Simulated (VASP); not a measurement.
# Al (Fm-3m) in VASP: single point with r2SCAN

Aim: the single point of Al with r2SCAN.

All numbers are computed with VASP 6.6.1; they aren't measurements. Logs are shortened: lines on timing, memory, paths and dates and some standing lists are left out, and cuts for length are marked.

## 1. The cell of the first run

The structure is cubic, space group Fm-3m (No. 225). The conventional cell has a = 3.993 Å, b = 3.993 Å, c = 3.993 Å, α = 90.00°, β = 90.00°, γ = 90.00°. Within 3.7 Å of Al (site symmetry m-3m) lie 12 Al at 2.82 Å.

## 2. Single point, r2SCAN

File POSCAR:

```
Al
1.0
    0.0000000000      1.9967029009     -1.9967029009
   -1.9967029009      0.0000000000      1.9967029009
    3.9934058018      3.9934058018      3.9934058018
Al
3
Direct
    0.0000000000      0.0000000000      0.0000000000
    0.3333333330      0.6666666670      0.3333333330
    0.6666666670      0.3333333330      0.6666666670
```

File INCAR.step1:

```
SYSTEM = Al
PREC     = Accurate       ! precision mode
ENCUT    = 550            ! plane-wave cutoff, eV
ISMEAR   = -1             ! smearing method
SIGMA    = 0.08           ! smearing width, eV
LREAL    = .False.        ! projectors in reciprocal space
LASPH    = .True.         ! aspherical terms in the spheres
NELM     = 120            ! most SCF steps
NBANDS   = 12             ! bands
GGA      = PE             ! functional
ALGO     = Normal         ! electronic algorithm
EDIFF    = 1E-5           ! SCF threshold, eV
LWAVE    = .True.         ! write WAVECAR
LCHARG   = .False.        ! write CHGCAR
GGA_COMPAT= .False.
```

File INCAR.step2:

```
SYSTEM = Al
PREC     = Accurate       ! precision mode
ENCUT    = 550            ! plane-wave cutoff, eV
EDIFF    = 1E-6           ! SCF threshold, eV
ISMEAR   = -1             ! smearing method
SIGMA    = 0.08           ! smearing width, eV
LREAL    = .False.        ! projectors in reciprocal space
LASPH    = .True.         ! aspherical terms in the spheres
NELM     = 120            ! most SCF steps
ALGO     = Normal         ! electronic algorithm
ISIF     = 2              ! what is computed and relaxed
LWAVE    = .False.        ! write WAVECAR
LCHARG   = .True.         ! write CHGCAR
METAGGA  = R2SCAN         ! meta-GGA
LMIXTAU  = .True.       
LELF     = .True.         ! ELF
LVHAR    = .True.       
NBANDS   = 12             ! bands
ISTART   = 1            
GGA_COMPAT= .False.
```

File KPOINTS:

```
Automatic mesh
0
Gamma
  17 17 6
  0 0 0
```

Potentials or basis: VASP PAW PBE potentials, release 64 (Al).

On the command line:

```console
> cat potpaw_PBE.64/Al/POTCAR > POTCAR
> cp INCAR.step1 INCAR
> mpirun -np 1 vasp_std > vasp.out
> cp INCAR.step2 INCAR
> mpirun -np 1 vasp_std > vasp.out
```

OUTCAR:

```text
SYSTEM = Al
   PREC = Accurate
   ENCUT = 550
   EDIFF = 1E-6
   ISMEAR = -1
   LREAL = .False.
   LASPH = .True.
   NELM = 120
   ISIF = 2
   METAGGA = R2SCAN
   ISTART = 1

 ion  position               nearest neighbor table
   1  0.000  0.000  0.000-   2 2.82   3 2.82   3 2.82   2 2.82   3 2.82   2 2.82
   2  0.333  0.667  0.333-   1 2.82   1 2.82   1 2.82   3 2.82   3 2.82   3 2.82
   3  0.667  0.333  0.667-   1 2.82   1 2.82   1 2.82   2 2.82   2 2.82   2 2.82

  LATTYP: Found a hexagonal cell.
 ALAT       =     2.8237643225
 C/A-ratio  =     2.4494897428

  Lattice vectors:

 A1 = (   0.0000000000,   1.9967029009,  -1.9967029009)
 A2 = (  -1.9967029009,   0.0000000000,   1.9967029009)
 A3 = (   3.9934058018,   3.9934058018,   3.9934058018)

Analysis of symmetry for initial positions (statically):
=====================================================================
 Subroutine PRICEL returns following result:

  LATTYP: Found a face centered cubic cell.
 ALAT       =     3.9934057978

  Lattice vectors:

 A1 = (   1.9967028989,   1.9967028989,   0.0000000000)
 A2 = (  -0.0000000020,   1.9967028989,   1.9967029009)
 A3 = (   1.9967029049,   0.0000000040,   1.9967029009)

   3 primitive cells build up your supercell.

 Routine SETGRP: Setting up the symmetry group for a
 hexagonal supercell.

 Subroutine GETGRP returns: Found 12 space group operations
 (whereof 12 operations were pure point group operations)
 out of a pool of 24 trial point group operations.

The static configuration has the point symmetry D_3d.

Analysis of symmetry for dynamics (positions and initial velocities):
=====================================================================
 Subroutine PRICEL returns following result:

  LATTYP: Found a face centered cubic cell.
 ALAT       =     3.9934057978

  Lattice vectors:

 A1 = (   1.9967028989,   1.9967028989,   0.0000000000)
 A2 = (  -0.0000000020,   1.9967028989,   1.9967029009)
 A3 = (   1.9967029049,   0.0000000040,   1.9967029009)

   3 primitive cells build up your supercell.

 Routine SETGRP: Setting up the symmetry group for a
 hexagonal supercell.

 Subroutine GETGRP returns: Found 12 space group operations
 (whereof 12 operations were pure point group operations)
 out of a pool of 24 trial point group operations.

The dynamic configuration has the point symmetry D_3d.

 Subroutine INISYM returns: Found 12 space group operations
 (whereof 12 operations are pure point group operations),
 and found     3 'primitive' translations

----------------------------------------------------------------------------------------

                                     Primitive cell

  volume of cell :      15.9210

  direct lattice vectors                    reciprocal lattice vectors
     1.996702899  1.996702899  0.000000000     0.250412817  0.250412819 -0.250412818
    -0.000000002  1.996702899  1.996702901    -0.250412818  0.250412818  0.250412818
     1.996702905  0.000000004  1.996702901     0.250412818 -0.250412818  0.250412818

  length of vectors
     2.823764320  2.823764321  2.823764325     0.433727724  0.433727724  0.433727724

  position of ions in fractional coordinates (direct lattice)
     0.000000000  0.000000000  0.000000000

  ion indices of the primitive-cell ions
   primitive index   ion index
                 1           1

----------------------------------------------------------------------------------------

 KPOINTS: Automatic mesh

Automatic generation of k-mesh.
 Grid dimensions read from file:
 generate k-points for:   17   17    6

 Generating k-lattice:

  Cartesian coordinates                     Fractional coordinates (reciprocal lattice)
    -0.009820111  0.019640221 -0.009820111     0.058823529  0.000000000  0.000000000
    -0.019640221  0.009820111  0.009820111     0.000000000  0.058823529  0.000000000
     0.013911823  0.013911823  0.013911823     0.000000000  0.000000000  0.166666667

  Length of vectors
     0.024054260  0.024054260  0.024095985

  Shift w.r.t. Gamma in fractional coordinates (k-lattice)
     0.000000000  0.000000000  0.000000000

 Subroutine IBZKPT returns following result:
 ===========================================

 Found    180 irreducible k-points:

 Following reciprocal coordinates:
            Coordinates               Weight
  0.000000  0.000000  0.000000      1.000000
  0.058824  0.000000  0.000000      6.000000
  0.117647  0.000000  0.000000      6.000000
  0.176471  0.000000  0.000000      6.000000
  0.235294  0.000000  0.000000      6.000000
  0.294118  0.000000  0.000000      6.000000
[... 16 lines left out ...]
  0.411765  0.117647 -0.000000     12.000000
  0.176471  0.176471  0.000000      6.000000
 [... further k-points ...]
   k-points           NKPTS =    180   k-points in BZ     NKDIM =    180   number of bands    NBANDS=     12
   number of dos      NEDOS =    301   number of ions     NIONS =      3
   total plane-waves  NPLWV =  31104
   dimension x,y,z NGX =    24 NGY =   24 NGZ =   54
   dimension x,y,z NGXF=    48 NGYF=   48 NGZF=  108
   ions per type =               3
   NGX,Y,Z   is equivalent  to a cutoff of  14.13, 14.13, 12.98 a.u.
   NGXF,Y,Z  is equivalent  to a cutoff of  28.26, 28.26, 25.96 a.u.
 SYSTEM =  Al
   PREC   = accura    normal or accurate (medium, high low for compatibility)
   ISTART =      1    job   : 0-new  1-cont  2-samecut
   ICHARG =      0    charge: 1-file 2-atom 10-const
   ISPIN  =      1    spin polarized calculation?
   LNONCOLLINEAR =      F non collinear calculations
   LSORBIT =      F    spin-orbit coupling
   LASPH  =      T    aspherical Exc in radial PAW
   ENCUT  =  550.0 eV  40.42 Ry    6.36 a.u.   5.40  5.40 13.23*2*pi/ulx,y,z
   NELM   =    120;   NELMIN=  2; NELMDL=  0     # of ELM steps
   EDIFF  = 0.1E-05   stopping-criterion for ELM
   LREAL  =      F    real-space projection
   EDIFFG = 0.1E-04   stopping-criterion for IOM
   NSW    =      0    number of steps for IOM
   IBRION =     -1    ionic relax: 0-MD 1-quasi-New 2-CG
   NFREE  =      0    steps in history (QN), initial steepest desc. (CG)
   ISIF   =      2    stress and relaxation
   ISYM   =      2    0-nonsym 1-usesym 2-fastsym
   POTIM  = 0.5000    time-step for ionic-motion
   TEBEG  =    0.0;   TEEND  =   0.0 temperature during run
   PSTRESS=    0.0 pullay stress
   NELECT =       9.0000    total number of electrons
   NUPDOWN=      -1.0000    fix difference up-down
   EMIN   =  10.00;   EMAX   =-10.00  energy-range for DOS
   EFERMI =   0.00;   METHOD = LEGACY
   ISMEAR =    -1;   SIGMA  =   0.08  broadening in eV -4-tet -1-fermi 0-gaus
   EFERMI_NEDOS =   21; number of points for ismear=-14 and -15
   IALGO  =     38    algorithm
   IMIX   =      4    mixing-type and parameters
     AMIX     =   0.40;   BMIX     =  1.00
     AMIX_MAG =   1.60;   BMIX_MAG =  1.00
  volume/ion in A,a.u.               =      15.92       107.44
  Fermi-wavevector in a.u.,A,eV,Ry     =   0.938552  1.773607 11.985105  0.880880
  Thomas-Fermi vector in A             =   2.065776
   LORBIT       =      0    0 simple, 1 ext, 2 COOP (PROOUT), +10 PAW based schemes
   METAGGA = R2SCAN    functional components
   LHFCALC =     F    Hartree Fock is set to
   AEXX    =    0.0000 exact exchange contribution
   IVDW    =     0    specifies the selected vdW correction
   LEPSILON=     F    determine dielectric tensor
   LRPA    =     F    only Hartree local field effects (RPA)
 non-spin polarized calculation
  energy-cutoff  :      550.00
  volume of cell :       47.76
 maximum number of plane-waves:      1430
 NGX is ok and might be reduce to    24

 number of electron       9.0000000 magnetization

 Free energy of the ion-electron system (eV)
  ---------------------------------------------------
  ext. energy  EPLUGINS =         0.00000000
  ---------------------------------------------------
  free energy    TOTEN  =       -20.23251662 eV

  energy without entropy =      -20.21018699  energy(sigma->0) =      -20.22135180

 E-fermi :   8.3851     XC(G=0): -11.0398

 val. band max:        8.3707496311   @ k =   0.3529   0.2353   0.0000
 cond. band min:       8.4175841232   @ k =  -0.0588   0.2941   0.1667
 fundamental gap:      0.0468344921
 Fermi energy:         8.3851122474

 k-point     1 :       0.0000    0.0000    0.0000
  band No.  band energies     occupation
      1      -3.7003      2.00000
      2      -0.4515      2.00000
      3      -0.4515      2.00000
      4       8.9406      0.00193
      5       8.9406      0.00193
      6      20.1396      0.00000
      7      20.1396      0.00000
      8      20.1396      0.00000
      9      20.1396      0.00000
     10      21.9202      0.00000
     11      21.9202      0.00000
     12      21.9203      0.00000

 k-point     2 :       0.0588    0.0000    0.0000
  band No.  band energies     occupation
      1      -3.6093      2.00000
      2      -0.3627      2.00000
      3      -0.3627      2.00000
      4       9.0193      0.00072
      5       9.0206      0.00071
      6      18.1963      0.00000
      7      18.9048      0.00000
      8      20.3195      0.00000
      9      20.5114      0.00000
     10      21.1947      0.00000
     11      21.3870      0.00000
     12      21.4724      0.00000

 k-point     3 :       0.1176    0.0000    0.0000
  band No.  band energies     occupation
      1      -3.3368      2.00000
      2      -0.0968      2.00000
      3      -0.0966      2.00000
      4       9.2474      0.00004
      5       9.2606      0.00004
      6      15.8609      0.00000
      7      17.8238      0.00000
      8      18.3012      0.00000
      9      18.6113      0.00000
     10      19.7919      0.00000
     11      20.4844      0.00000
     12      20.6470      0.00000
[... 286 lines left out ...]
 k-point    23 :       0.4118    0.1176   -0.0000
  band No.  band energies     occupation
      1       2.2595      2.00000
      2       3.7026      2.00000
      3       5.1292      2.00000
      4       5.4446      2.00000
      5       6.8567      2.00000
      6       7.2786      2.00000
      7      10.8806      0.00000
      8      14.0304      0.00000
      9      14.2013      0.00000
     10      14.5819      0.00000
     11      15.0522      0.00000
     12      16.2544      0.00000

 k-point    24 :       0.1765    0.1765    0.0000
  band No.  band energies     occupation
      1      -1.2649      2.00000
      2       1.9224      2.00000
      3       1.9224      2.00000
      4       9.9852      0.00000
      5       9.9852      0.00000
      6      11.8252      0.00000
      7      11.8252      0.00000
      8      12.7217      0.00000
      9      13.9606      0.00000
     10      13.9606      0.00000
     11      14.4908      0.00000
     12      21.6062      0.00000

 [... further k-points ...]

------------------------ aborting loop because EDIFF is reached ----------------------------------------

  FORCE on cell =-STRESS in cart. coord.  units (eV):
  Direction    XX          YY          ZZ          XY          YZ          ZX
  --------------------------------------------------------------------------------------
  -------------------------------------------------------------------------------------
  Total       -0.0844654     -0.0844654     -0.0844654     -0.0419330     -0.0419330     -0.0419330
  in kB       -2.8333346     -2.8333346     -2.8333346     -1.4066133     -1.4066133     -1.4066133
  external PRESSURE =      -2.8333346 kB  Pullay stress =       0.0000000 kB

 VOLUME and BASIS-vectors are now :
 -----------------------------------------------------------------------------
  energy-cutoff  :      550.00
  volume of cell :       47.76
      direct lattice vectors                 reciprocal lattice vectors
     0.000000000  1.996702901 -1.996702901    -0.166941879  0.333883757 -0.166941879
    -1.996702901  0.000000000  1.996702901    -0.333883757  0.166941879  0.166941879
     3.993405802  3.993405802  3.993405802     0.083470939  0.083470939  0.083470939

 POSITION                                       TOTAL-FORCE (eV/Angst)
 -----------------------------------------------------------------------------------
      0.00000      0.00000      0.00000        -0.000000      0.000000      0.000000
     -0.00000      1.99670      1.99670        -0.000000      0.000000     -0.000000
      1.99670      3.99341      1.99670         0.000000     -0.000000     -0.000000
 -----------------------------------------------------------------------------------
    total drift:                                0.000000      0.000000     -0.000000

  FREE ENERGIE OF THE ION-ELECTRON SYSTEM (eV)
  ---------------------------------------------------
  free  energy   TOTEN  =       -20.2325166167 eV

  energy  without entropy=      -20.2101869883  energy(sigma->0) =      -20.22135180
```

Run time: 3.6 min. Hardware: 1 thread of Intel Xeon 8481C, shared host; peak memory 0.24 GiB.

What came out:

```
Free energy            : -20.2325 eV
Pressure               : -0.3 GPa
Band gap on the k mesh : zero (an odd number of electrons rules out a gap without spin polarisation)
```

Levels at points of the mesh, in eV from the Fermi level:
```tsv
k point	band 2	band 3	band 4	band 5	band 6	band 7
(0.00, 0.00, 0.00)	-8.84	-8.84	0.56	0.56	11.75	11.75
(0.00, 0.00, 0.50)	-11.27	-5.14	-4.57	7.21	7.21	12.26
```

Caveat: the PAW data sets were made with another functional, which shifts forces and pressure a little.

The gap in the log of VASP goes by the Fermi energy; the results here count the filled bands.